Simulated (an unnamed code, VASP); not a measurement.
# TiAl2 in VASP and in the unnamed code

```
CELL_PARAMETERS angstrom
1.93982 -5.99812 0.00000
1.93982 5.99812 0.00000
0.00000 0.00000 4.05449
ATOMIC_POSITIONS crystal
Ti 0.65606 0.34394 0.00000
Ti 0.34394 0.65606 0.00000
Al 0.00000 0.00000 0.00000
Al 0.82698 0.17302 0.50000
Al 0.17302 0.82698 0.50000
Al 0.50000 0.50000 0.50000
```

Change from the starting cell: volume 15.725 Å^3 an atom, stretch along c over the lengths across it, relative to the relaxed cell 1.0271.

Alike in both runs: task single point; functional LDA; k mesh 12 × 12 × 12; occupations gaussian, width 0.15 eV; no spin polarisation.

```csv
,VASP,unnamed code
version,VASP 6.6.1,unnamed code
potentials or method,"VASP PAW LDA potentials, release 64 (Ti_sv, Al), cutoff 520 eV","scalar-relativistic, plane waves, PAW"
valence electrons in the cell,36,36
```

|  | VASP | unnamed code | unnamed code less VASP |
| --- | --- | --- | --- |
| gap on the k mesh at the Fermi level (eV) | none | none | - |
| pressure (GPa) | -4.1 | -4.3 | -0.18 |
| traceless stress, the component that is largest in VASP (GPa) | -2.34 | -2.33 | +0.013 |
| rms of the force components (eV/Å) | 0.021 | 0.021 | -0.0001 |

LDA's correlation is that of Perdew and Zunger in VASP and of Perdew and Wang (1992) in the unnamed code. Atom by atom the forces differ by 0.002 eV/Å (rms over components). A gap of «none» marks a metal or a gap that the smearing closes.

How long it took:

- unnamed code: 15 s of wall time on 4 threads of an Arm Neoverse V1, started by `dft run input.yaml --threads 4 --pin off --max-ram 8192MiB --backend cpu --events-out ev --progress --plain --runs-dir out`.

Each run was timed once on a shared host, so it is rough. A time includes anything else that the run computed. The unnamed code was a development build. These times show the scale of the cost.
